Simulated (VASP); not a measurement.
# C: single point with PBE+D3(BJ)

Crystal: C.

```
CELL_PARAMETERS angstrom
1.23248 0.71157 3.36094
-1.23248 0.71157 3.36094
0.00000 -1.42315 3.36094
ATOMIC_POSITIONS crystal
C 0.18300 0.18300 0.14084
C 0.81700 0.81700 0.85916
```

This cell differs from its parent crystal: atoms displaced along several vibrational modes.

```json
{"Program": "VASP 6.6.1", "Task": "single point", "Functional": "PBE", "Dispersion": "D3(BJ)", "Potentials or basis": "VASP PAW PBE potentials, release 64 (C)", "Cutoff": "520 eV", "k mesh": "15 × 15 × 15", "Occupations": "gaussian, width 0.05 eV", "Spin": "no spin polarisation"}
```

```
Pressure                   : 5.9 GPa
Largest force              : 5.523 eV/Å
Dispersion energy per atom : -0.156 eV
```

Forces on the atoms (eV/Å):
```
C    0.000 -5.477 -0.710
C    0.000  5.477  0.710
```

Stress tensor (GPa, compression positive):
```
20.44  0.00  0.00
 0.00 -2.51 -2.32
 0.00 -2.32 -0.23
```

It took 2.1 min on 1 thread of Intel(R) Xeon(R) Platinum 8488C (Sapphire Rapids), with other jobs on the host, peak memory 0.27 GiB.

Caveat: the cell differs from its parent crystal (atoms displaced along several vibrational modes); the stress differs along the axes, from -3 to 20 GPa; forces of over 1 eV/Å act on the atoms, so gaps and moduli don't describe the material at rest.
